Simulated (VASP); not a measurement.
Set up this calculation in VASP 6.6.1, as the native input.

* Task: single point
* Functional: r2SCAN
* Potentials or basis: VASP PAW PBE potentials, release 64 (Cs_sv, Br)
* Cutoff: 550 eV
* k mesh: 6 × 6 × 6
* Occupations: gaussian, width 0.01 eV
* Spin: no spin polarisation
* Dipole correction: no
* Further INCAR settings: ALGO = Normal; EDIFF = 1e-06; NBANDS = 15

The system is CsBr.

```xyz
2
Lattice="0.0000 4.0918 4.0918 4.0918 0.0000 4.0918 4.0918 4.0918 0.0000" Properties=species:S:1:pos:R:3 pbc="T T T"
Cs    0.0000    0.0000    0.0000
Br    2.0459    2.0459    2.0459
```

These files were run (other wordings do the same):

POSCAR

```
CsBr
1.0
    0.0000000000      4.0917654480      4.0917654480
    4.0917654480      0.0000000000      4.0917654480
    4.0917654480      4.0917654480      0.0000000000
Cs Br
1 1
Direct
    0.0000000000      0.0000000000      0.0000000000
    0.2500000000      0.2500000000      0.2500000000
```

INCAR.step1

```
SYSTEM = CsBr
PREC = Accurate ; ENCUT = 550
ISMEAR = 0 ; SIGMA = 0.01
LREAL = .FALSE. ; LASPH = .TRUE.
NELM = 120 ; NBANDS = 15
GGA = PE ; ALGO = Normal
EDIFF = 1E-5 ; LWAVE = .TRUE.
LCHARG = .FALSE. ; GGA_COMPAT = .FALSE.
```

INCAR.step2

```
SYSTEM = CsBr
PREC = Accurate ; ENCUT = 550
EDIFF = 1E-6 ; ISMEAR = 0
SIGMA = 0.01 ; LREAL = .FALSE.
LASPH = .TRUE. ; NELM = 120
ALGO = Normal ; ISIF = 2
LWAVE = .FALSE. ; LCHARG = .FALSE.
METAGGA = R2SCAN ; LMIXTAU = .TRUE.
NBANDS = 15 ; ISTART = 1
GGA_COMPAT = .FALSE.
```

KPOINTS

```
Automatic mesh
0
G
  6 6 6
  0 0 0
```

Potentials or basis: VASP PAW PBE potentials, release 64 (Cs_sv, Br).

Launch:

```console
$ cat potpaw_PBE.64/Cs_sv/POTCAR potpaw_PBE.64/Br/POTCAR > POTCAR
$ cp INCAR.step1 INCAR
$ mpirun -np 1 vasp_std > vasp.out
$ cp INCAR.step2 INCAR
$ mpirun -np 1 vasp_std > vasp.out
```

Results of the run:

```yaml
Pressure: 0.0 GPa
Band_gap_on_the_k_mesh: 4.55 eV (least direct gap 4.73 eV)
```

Caveat: the structure was generated, so it needn't be the stable form of CsBr; the PAW data sets were made with another functional, which shifts forces and pressure a little; spin-orbit coupling is left out, which moves the levels of the heavy elements.

Wall time 3.2 min on 1 thread of Intel(R) Xeon(R) Platinum 8375C CPU @ 2.90GHz (Ice Lake), on a shared host, peak memory 0.37 GiB.
